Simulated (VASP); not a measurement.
# Si (a cell with a defect) in VASP: notebook, part 2 of 3

VASP 6.6.1.

**3. Single point, PBEsol**

The input, INCAR:

```
SYSTEM = Si
PREC = Accurate
ENCUT = 400
EDIFF = 1E-6
ISMEAR = 0
SIGMA = 0.05
LREAL = .FALSE.
LASPH = .TRUE.
NELM = 120
ALGO = Normal
ISIF = 2
LWAVE = .FALSE.
LCHARG = .TRUE.
GGA = PS
LELF = .TRUE.
LVHAR = .TRUE.
NBANDS = 48
GGA_COMPAT = .FALSE.
```

The input, KPOINTS:

```
regular mesh
0
G
  2 2 2
  0 0 0
```

The input, POSCAR:

```
Si
1.0
    0.0000000000      5.4300000000      5.4300000000
    5.4300000000      0.0000000000      5.4300000000
    5.4300000000      5.4300000000      0.0000000000
Si
17
Direct
   -0.0028917127     -0.0149996317      0.0120593002
    0.1534568140      0.1138124309      0.1196045120
    0.0139441989     -0.0030515654      0.4926965009
    0.1197148250      0.1152833333      0.6404135359
   -0.0028672192      0.5065016575      0.0120116022
    0.1088379374      0.6128532228      0.1660990792
   -0.0113091160      0.4859424494      0.5400337937
    0.1198142726      0.6251356354      0.6403691529
    0.5179571823      0.0231345304     -0.0635949355
    0.6052366483      0.1101587477      0.1248119705
    0.4917941989     -0.0056299263      0.4979315838
    0.6464307551      0.1496119705      0.5549128913
    0.4813661142      0.5040539595      0.0110138122
    0.6052755064      0.6604255985      0.1247642726
    0.4918853591      0.5164809392      0.4978686004
    0.6177760589      0.6218928177      0.6390290976
    0.7916239411      0.2976425414      0.1136843462
```

Potentials or basis: VASP PAW PBE potentials, release 64 (Si).

Launch:

```console
> cat potpaw_PBE.64/Si/POTCAR > POTCAR
> mpirun -np 1 vasp_std > vasp.out
```

OUTCAR:

```text
SYSTEM = Si
   PREC = Accurate
   ENCUT = 400
   EDIFF = 1E-6
   ISMEAR = 0
   LREAL = .FALSE.
   LASPH = .TRUE.
   NELM = 120
   ISIF = 2
   GGA = PS

 ion  position               nearest neighbor table
   1  0.997  0.985  0.012-   4 2.33   6 2.34  17 2.39  10 2.46   2 2.47
   2  0.153  0.114  0.120-   9 2.32   3 2.34  17 2.42   5 2.47   1 2.47
   3  0.014  0.997  0.493-   8 2.34   4 2.34  12 2.34   2 2.34
   4  0.120  0.115  0.640-   7 2.33   1 2.33  11 2.34   3 2.34
   5  0.997  0.507  0.012-   8 2.33   6 2.34  17 2.39  14 2.46   2 2.47
   6  0.109  0.613  0.166-   1 2.34   5 2.34   7 2.34  13 2.34
   7  0.989  0.486  0.540-   8 2.33   4 2.33  16 2.33   6 2.34
   8  0.120  0.625  0.640-   7 2.33   5 2.33  15 2.34   3 2.34
   9  0.518  0.023  0.936-  14 2.32  10 2.32   2 2.32  12 2.39
  10  0.605  0.110  0.125-   9 2.32  11 2.34  17 2.44   1 2.46  13 2.48
  11  0.492  0.994  0.498-   4 2.34  16 2.34  12 2.34  10 2.34
  12  0.646  0.150  0.555-   3 2.34  15 2.34  11 2.34   9 2.39  17 2.77
  13  0.481  0.504  0.011-  16 2.33   6 2.34  17 2.38  10 2.48  14 2.48
  14  0.605  0.660  0.125-   9 2.32  15 2.34  17 2.44   5 2.46  13 2.48
  15  0.492  0.516  0.498-   8 2.34  16 2.34  12 2.34  14 2.34
  16  0.618  0.622  0.639-   7 2.33  13 2.33  15 2.34  11 2.34
  17  0.792  0.298  0.114-  13 2.38   1 2.39   5 2.39   2 2.42  10 2.44  14 2.44  12 2.77

  LATTYP: Found a face centered cubic cell.
 ALAT       =    10.8600000000

  Lattice vectors:

 A1 = (   0.0000000000,   5.4300000000,   5.4300000000)
 A2 = (   5.4300000000,   0.0000000000,   5.4300000000)
 A3 = (   5.4300000000,   5.4300000000,   0.0000000000)

Analysis of symmetry for initial positions (statically):
=====================================================================
 Subroutine PRICEL returns:
 Original cell was already a primitive cell.

 Routine SETGRP: Setting up the symmetry group for a
 face centered cubic supercell.

 Subroutine GETGRP returns: Found  1 space group operations
 (whereof  1 operations were pure point group operations)
 out of a pool of 48 trial point group operations.

The static configuration has the point symmetry C_1 .

[... 151 lines left out ...]
   LHFCALC =     F    Hartree Fock is set to
   AEXX    =    0.0000 exact exchange contribution
   IVDW    =     0    specifies the selected vdW correction
   LEPSILON=     F    determine dielectric tensor
   LRPA    =     F    only Hartree local field effects (RPA)
 non-spin polarized calculation
 Gauss-broadening in eV      SIGMA  =   0.05
  energy-cutoff  :      400.00
  volume of cell :      320.21
 maximum number of plane-waves:      5817
   NGX = 25   NGY = 25   NGZ = 25

 number of electron      67.9999998 magnetization

 Free energy of the ion-electron system (eV)
  ---------------------------------------------------
  ext. energy  EPLUGINS =         0.00000000
  ---------------------------------------------------
  free energy    TOTEN  =       -93.63529900 eV

  energy without entropy =      -93.62028792  energy(sigma->0) =      -93.62779346

 E-fermi :   6.5994     XC(G=0):  -9.8224

 val. band max:        6.5956303811   @ k =   0.0000   0.0000   0.0000
 cond. band min:       6.6259513788   @ k =   0.0000   0.0000   0.0000
 fundamental gap:      0.0303209977
 Fermi energy:         6.5993800302

 k-point     1 :       0.0000    0.0000    0.0000
  band No.  band energies     occupation
      1      -6.3098      2.00000
      2      -3.9298      2.00000
      3      -3.6884      2.00000
      4      -3.6815      2.00000
      5      -3.4362      2.00000
      6      -2.6821      2.00000
[... 381 lines left out ...]
     45      10.2078      0.00000
     46      10.3464      0.00000
 [bands above 46 left out]

------------------------ aborting loop because EDIFF is reached ----------------------------------------

  FORCE on cell =-STRESS in cart. coord.  units (eV):
  Direction    XX          YY          ZZ          XY          YZ          ZX
  --------------------------------------------------------------------------------------
  -------------------------------------------------------------------------------------
  Total        5.3673795      5.3962888      5.3633254     -0.9599460      0.9572209      0.9365891
  in kB       26.8561280     27.0007781     26.8358432     -4.8031695      4.7895342      4.6863013
  external PRESSURE =      26.8975831 kB  Pullay stress =       0.0000000 kB

 VOLUME and BASIS-vectors are now :
 -----------------------------------------------------------------------------
  energy-cutoff  :      400.00
  volume of cell :      320.21
      direct lattice vectors                 reciprocal lattice vectors
     0.000000000  5.430000000  5.430000000    -0.092081031  0.092081031  0.092081031
     5.430000000  0.000000000  5.430000000     0.092081031 -0.092081031  0.092081031
     5.430000000  5.430000000  0.000000000     0.092081031  0.092081031 -0.092081031

 POSITION                                       TOTAL-FORCE (eV/Angst)
 -----------------------------------------------------------------------------------
      5.41403      5.47978     10.76285        -0.073702     -0.004100      0.021078
      1.26745      1.48272      1.45127        -0.035326      0.110212      0.035725
      8.08877      2.75106      5.48915         0.021497      0.118416     -0.020050
      4.10343      4.12750      1.27604        -0.093136      0.020007      0.015853
      2.81553      5.47965      8.16473        -0.021127     -0.003541      0.071509
      4.22971      1.49291      3.91878        -0.007058      0.026705      0.006475
[... 9 lines left out ...]
      6.84681      6.82445      6.73140         0.047384     -0.123423     -0.046553
      2.23350      4.91582      5.91472         0.111720      0.045250     -0.108440
 -----------------------------------------------------------------------------------
    total drift:                                0.000022      0.000087      0.000020

  FREE ENERGIE OF THE ION-ELECTRON SYSTEM (eV)
  ---------------------------------------------------
  free  energy   TOTEN  =       -93.6352990044 eV

  energy  without entropy=      -93.6202879214  energy(sigma->0) =      -93.62779346
```

OSZICAR:

```text
N       E                     dE             d eps       ncg     rms          rms(c)
DAV:   1     0.132177982906E+03    0.13218E+03   -0.22393E+04   768   0.947E+02
DAV:   2    -0.833351869560E+02   -0.21551E+03   -0.20535E+03   968   0.157E+02
DAV:   3    -0.953291407656E+02   -0.11994E+02   -0.11738E+02   992   0.340E+01
DAV:   4    -0.955525641048E+02   -0.22342E+00   -0.22281E+00   952   0.582E+00
DAV:   5    -0.955579651739E+02   -0.54011E-02   -0.53979E-02   960   0.827E-01    0.148E+01
DAV:   6    -0.941604199901E+02    0.13975E+01   -0.12167E+00   904   0.335E+00    0.884E+00
DAV:   7    -0.936337783705E+02    0.52664E+00   -0.11369E+00   912   0.312E+00    0.135E+00
DAV:   8    -0.936358135083E+02   -0.20351E-02   -0.68421E-02   952   0.915E-01    0.476E-01
DAV:   9    -0.936349625442E+02    0.85096E-03   -0.54268E-03   920   0.252E-01    0.229E-01
DAV:  10    -0.936352405634E+02   -0.27802E-03   -0.12284E-03   912   0.118E-01    0.940E-02
DAV:  11    -0.936352922371E+02   -0.51674E-04   -0.22994E-04   920   0.550E-02    0.379E-02
DAV:  12    -0.936352976017E+02   -0.53646E-05   -0.33943E-05   904   0.216E-02    0.845E-03
DAV:  13    -0.936352988671E+02   -0.12654E-05   -0.64334E-06   960   0.887E-03    0.500E-03
DAV:  14    -0.936352990044E+02   -0.13728E-06   -0.55651E-07   560   0.283E-03
   1 F= -.93635299E+02 E0= -.93627793E+02  d E =-.150111E-01
```

Wall time 2.6 min (1 thread of Intel Xeon 8481C, shared host); peak memory 0.34 GiB.

What came out:

* Free energy: -93.6353 eV
* Pressure: 2.7 GPa
* Largest force: 0.162 eV/Å
* Band gap on the k mesh: 0.02 eV

Forces in eV/Å, atoms in the order of the input:
```
Si  -0.074 -0.004  0.021
Si  -0.035  0.110  0.036
Si   0.021  0.118 -0.020
Si  -0.093  0.020  0.016
Si  -0.021 -0.004  0.072
Si  -0.007  0.027  0.006
Si   0.049 -0.054 -0.050
Si  -0.015  0.020  0.092
Si  -0.018 -0.026  0.018
Si   0.007 -0.002 -0.046
Si  -0.030  0.015 -0.095
Si  -0.051 -0.086  0.051
Si  -0.030 -0.068  0.034
Si   0.042 -0.002 -0.009
Si   0.095  0.015  0.029
Si   0.047 -0.123 -0.047
Si   0.112  0.045 -0.108
```

Levels at points of the mesh, in eV from the valence-band top:
```tsv
k point	band 32	band 33	band 34	band 35	band 36	band 37
(0.00, 0.00, 0.00)	-0.57	-0.55	-0.35	0.02	0.05	0.33
(0.50, 0.00, 0.00)	-1.22	-0.74	-0.15	0.31	0.74	1.01
(0.00, 0.50, 0.00)	-1.20	-0.75	-0.12	0.32	0.74	1.00
(0.00, 0.00, 0.50)	-1.11	-1.11	-0.05	0.44	0.49	1.28
(0.50, 0.50, 0.50)	-1.20	-0.75	-0.12	0.31	0.73	1.00
(0.50, 0.50, 0.00)	-1.56	-0.53	0.00	0.54	1.45	1.58
(0.00, 0.50, 0.50)	-1.56	-0.53	0.00	0.54	1.45	1.58
(0.50, 0.00, 0.50)	-1.56	-0.55	-0.01	0.54	1.45	1.58
```

Caveat: the k points lie up to 0.50 Å⁻¹ apart; the PAW data sets were made with another functional, which shifts forces and pressure a little.

[end of part 2 of 3]

The gap in the log of VASP goes by the Fermi energy; the results here count the filled bands.